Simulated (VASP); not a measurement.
Here is a VASP 6.6.1 calculation.

Contents of INCAR:

```
PREC = Accurate
ENCUT = 600
EDIFF = 1E-6
ISMEAR = 0
SIGMA = 0.1
LREAL = False
LASPH = True
NELM = 200
ALGO = Normal
ISIF = 2
LWAVE = False
LCHARG = False
GGA = PE
NBANDS = 19
GGA_COMPAT = False
LMAXMIX = 6
```

Contents of KPOINTS:

```
Automatic mesh
0
Gamma
  6 6 4
```

File POSCAR:

```
TbSbC2
1.0
    1.7279989400     -3.6062896100      0.0000000000
    1.7279989400      3.6062896100      0.0000000000
    0.0000000000      0.0000000000      6.8225693600
Tb Sb C
1 1 2
Direct
    0.0000000000      0.0000000000      0.5000000000
    0.5000000000      0.5000000000      0.0000000000
    0.1495920200      0.8504079800      0.0000000000
    0.8504079800      0.1495920200      0.0000000000
```

Potentials or basis: VASP PAW PBE potentials, release 64 (Tb_3, Sb, C), 4f in core.

The run is started by

```bash
$ cat potpaw_PBE.64/Tb_3/POTCAR potpaw_PBE.64/Sb/POTCAR potpaw_PBE.64/C/POTCAR > POTCAR
$ mpirun -np 1 vasp_std > vasp.out
```

Question: What does it give for the largest force?

Answer: 3.041 eV/Å.

Question: Predict the band gap on the k mesh.

Answer: Zero (bands 11 and 12 overlap by 1.32 eV).

Question: What does it give for the pressure?

Answer: 11.7 GPa.

Stress tensor (GPa, compression positive):
```
 30.39   0.00   0.00
  0.00  18.59   0.00
  0.00   0.00 -13.93
```

Caveat: the stress differs along the axes, from -14 to 30 GPa; spin-orbit coupling is left out, which moves the levels of the heavy elements; the 4f electrons are frozen in the core, so they carry no moment and show no levels; forces of over 1 eV/Å act on the atoms, so gaps and moduli don't describe the material at rest. Spin polarisation is off, so any magnetic state and its effect on volume and gap are missing.

The PBE single point behind this (4 atoms in its input) took 51 s on one MPI rank of Intel Xeon Platinum 8488C (Sapphire Rapids). The host was shared with other jobs, which can slow a run.
